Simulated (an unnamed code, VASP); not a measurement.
## BaTiO3: VASP beside the unnamed code

File POSCAR:

```
BaTiO3
1.0
    3.9555757424      0.0000000000      0.0000000000
    0.0000000000      3.9555757424      0.0000000000
    0.0000000000      0.0000000000      4.0455878065
Ba Ti O
1 1 3
Direct
    0.5000000000      0.5000000000      0.5730665151
    0.0000000000      0.0000000000      0.0745845197
    0.0000000000      0.5000000000      0.0711392127
    0.5000000000      0.0000000000      0.0711392127
    0.0000000000      0.0000000000      0.5700675299
```

The input INCAR.step1:

```
PREC = Accurate ; ENCUT = 660
ISMEAR = 0 ; SIGMA = 0.01
LREAL = F ; LASPH = T
NELM = 120 ; NBANDS = 28
GGA = PE ; ALGO = Normal
EDIFF = 1E-5 ; LWAVE = T
LCHARG = F ; GGA_COMPAT = F
```

The input INCAR.step2:

```
PREC = Accurate ; ENCUT = 660
EDIFF = 1E-6 ; ISMEAR = 0
SIGMA = 0.01 ; LREAL = F
LASPH = T ; NELM = 120
ALGO = Normal ; ISIF = 2
LWAVE = F ; LCHARG = F
METAGGA = R2SCAN ; LMIXTAU = T
NBANDS = 28 ; ISTART = 1
GGA_COMPAT = F
```

File KPOINTS:

```
regular mesh
0
Gamma
  8 8 8
```

Input for the unnamed code:

```yaml
crystal:
  lattice:
    - [3.9555757424, 0.0, 0.0]
    - [0.0, 3.9555757424, 0.0]
    - [0.0, 0.0, 4.0455878065]
  atoms:
    - { symbol: Ba, position: [0.5, 0.5, 0.5730665151] }
    - { symbol: Ti, position: [0.0, 0.0, 0.0745845197] }
    - { symbol: O, position: [0.0, 0.5, 0.0711392127] }
    - { symbol: O, position: [0.5, 0.0, 0.0711392127] }
    - { symbol: O, position: [0.0, 0.0, 0.5700675299] }
basis:
  ecutwfc: 500
  xc_grid: 2
kpoints:
  mp_grid: { grid: [8, 8, 8] }
hamiltonian:
  xc: r2scan
  pseudopotentials: { kind: paw, paw: { folder: soft_1 } }
scf:
  occupations: { method: fixed }
output:
  forces: true
  stress: true
  eigenvalues: true
  polarization: {}
```

Change from the starting cell: polar distortion scaled by 0.10.

Alike in both runs: task single point; functional r2SCAN; k mesh 8 × 8 × 8; no spin polarisation.

|  | VASP | unnamed code |
| --- | --- | --- |
| version | VASP 6.6.1 | unnamed code |
| potentials or method | VASP PAW PBE potentials, release 64 (Ba_sv, Ti_sv, O) | scalar-relativistic, plane waves, PAW |
| plane-wave cutoff (eV) | 660 | 500 |
| occupations | gaussian, width 0.01 eV | fixed |
| valence electrons in the cell | 40 | 40 |

```csv
,VASP,unnamed code,unnamed code less VASP
gap on the k mesh at the Fermi level (eV),2.13,2.15,+0.026
least direct gap on the mesh (eV),2.30,2.28,-0.020
pressure (GPa),3.2,1.4,-1.80
"traceless stress, the component that is largest in VASP (GPa)",-3.12,-3.01,+0.107
rms of the force components (eV/Å),0.024,0.027,+0.0027
```

VASP's potentials were made for PBE, not for r2SCAN. Atom by atom the forces differ by 0.004 eV/Å (rms over components).

Spin-orbit coupling is off throughout.

How long it took:

|  | VASP | unnamed code |
| --- | --- | --- |
| wall time | not given | 6.8 s |
| run on | 1 core | 4 threads |
| processor | virtual AMD Turin | Intel Xeon 6975P-C (Granite Rapids) |
| launch command | `mpirun -np 1 vasp_std > vasp.out` | `dft run input.yaml --threads 4 --pin off --max-ram 10240MiB --backend cpu --events-out ev --progress --plain --runs-dir out` |

Each time is that of a single run on a host shared with other jobs, which can slow it. A run may also have computed things that aren't shown. The unnamed code was a development build. These times show the scale of the cost.
